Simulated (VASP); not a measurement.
Runs of VASP 6.6.1 on PbSe. The structure is that of space group Fm-3m (No. 225), or close to it. The cells are those of the table. 

```tsv
task	cell	k mesh	smearing	gap on the mesh (eV)	pressure (GPa)	relaxed volume (Å³/atom)
single point	a = 4.272 Å, angles 60.0°, 2 atoms	10 × 10 × 10	gaussian 0.01 eV	0.03	0.1	-
single point	a = 4.272 Å, angles 60.0°, 2 atoms	12 × 12 × 12	gaussian 0.1 eV	0.02	0.1	-
single point	a = 4.371 Å, angles 60.0°, 2 atoms	6 × 6 × 6	gaussian 0.1 eV	0.26	(b)	-
relaxation of cell and atoms	relaxed from a = 4.371 Å, angles 60.0°, 2 atoms	10 × 10 × 10	gaussian 0.01 eV	0.03	0.0	(a)
relaxation of cell and atoms	relaxed from a = 4.272 Å, angles 60.0°, 2 atoms	12 × 12 × 12	gaussian 0.1 eV	0.03	0.0	27.62
```

Alike in all rows: level LDA; potentials or basis VASP PAW LDA potentials, release 64 (Pb_d, Se); no spin polarisation; cutoff (eV) 500.

Task: Estimate the missing entries.

Result: (a) 27.63; (b) -3.4.

Caveats: spin-orbit coupling is left out, which moves the levels of the heavy elements; the cell stands under tension (at least some runs).

A k mesh can miss the band edges, and the runs leave out spin-orbit coupling on Pb, Se.

Wall time of the runs with 2 atoms in the input: LDA single point (3 runs), 12 to 45 s each; LDA cell relaxation (2 runs), 32 s to 2.5 min each. They ran on one MPI rank of Intel Xeon (Emerald Rapids) or Intel Xeon 8481C. Launch command: `mpirun -np 1 vasp_std > vasp.out`. This isn't a like-for-like benchmark. The hosts were shared with other jobs, which can slow a run.
